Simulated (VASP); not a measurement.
The system is ScGa3.

```
CELL_PARAMETERS angstrom
4.09500 0.00000 0.00000
0.00000 4.09500 0.00000
0.00000 0.00000 4.09500
ATOMIC_POSITIONS crystal
Sc 0.00000 0.00000 0.00000
Ga 0.00000 0.50000 0.50000
Ga 0.50000 0.00000 0.50000
Ga 0.50000 0.50000 0.00000
```

| Item | Value |
| --- | --- |
| Program | VASP 6.6.1 |
| Task | relaxation of cell and atoms |
| Functional | LDA |
| Potentials or basis | VASP PAW LDA potentials, release 64 (Sc_sv, Ga_d) |
| Cutoff | 600 eV |
| k mesh | 10 × 10 × 10 |
| Occupations | gaussian, width 0.1 eV |
| Spin | no spin polarisation |

At the start: pressure -5.4 GPa; volume 17.17 Å³/atom.

Q: How do energy, volume and symmetry change on relaxing?

A: Over 13 steps the energy falls by 20.7 meV/atom and the volume is 16.04 Å³/atom (-6.6 %); space group Pm-3m (No. 221, to 0.1 Å) before and after.

The path:
```
step  energy change (eV)  largest force (eV/Å)  pressure (GPa)  volume (Å³)
   1              0.0000                0.0000           -5.42        68.67
   2             -0.0778                0.0000            1.57        63.06
   3             -0.0830                0.0000           -0.04        64.08
   4             -0.0829                0.0000            0.19        63.99
   5             -0.0830                0.0000           -0.07        64.16
   6             -0.0830                0.0000           -0.03        64.11
   7             -0.0830                0.0000           -0.03        64.10
   8             -0.0830                0.0000            0.05        64.05
   9             -0.0830                0.0000            0.08        64.08
  10             -0.0830                0.0000            0.06        64.09
  11             -0.0830                0.0000            0.05        64.09
  12             -0.0830                0.0000            0.06        64.11
  13             -0.0830                0.0000           -0.02        64.15
```

Final structure:
```cif
data_structure
_symmetry_space_group_name_H-M 'P 1'
_symmetry_Int_Tables_number 1
_cell_length_a 4.0030
_cell_length_b 4.0030
_cell_length_c 4.0030
_cell_angle_alpha 90.000
_cell_angle_beta 90.000
_cell_angle_gamma 90.000
_cell_volume 64.15
loop_
_atom_site_label
_atom_site_type_symbol
_atom_site_fract_x
_atom_site_fract_y
_atom_site_fract_z
_atom_site_occupancy
Sc1 Sc 0.00000 0.00000 0.00000 1
Ga1 Ga 0.00000 0.50000 0.50000 1
Ga2 Ga 0.50000 0.00000 0.50000 1
Ga3 Ga 0.50000 0.50000 0.00000 1
```

The LDA cell relaxation behind this (4 atoms in its input) took 8.6 min of wall time on one MPI rank of Intel Xeon Platinum 8488C (Sapphire Rapids). Command: `mpirun -np 1 vasp_std > vasp.out`. The host was shared with other jobs, which can slow a run.
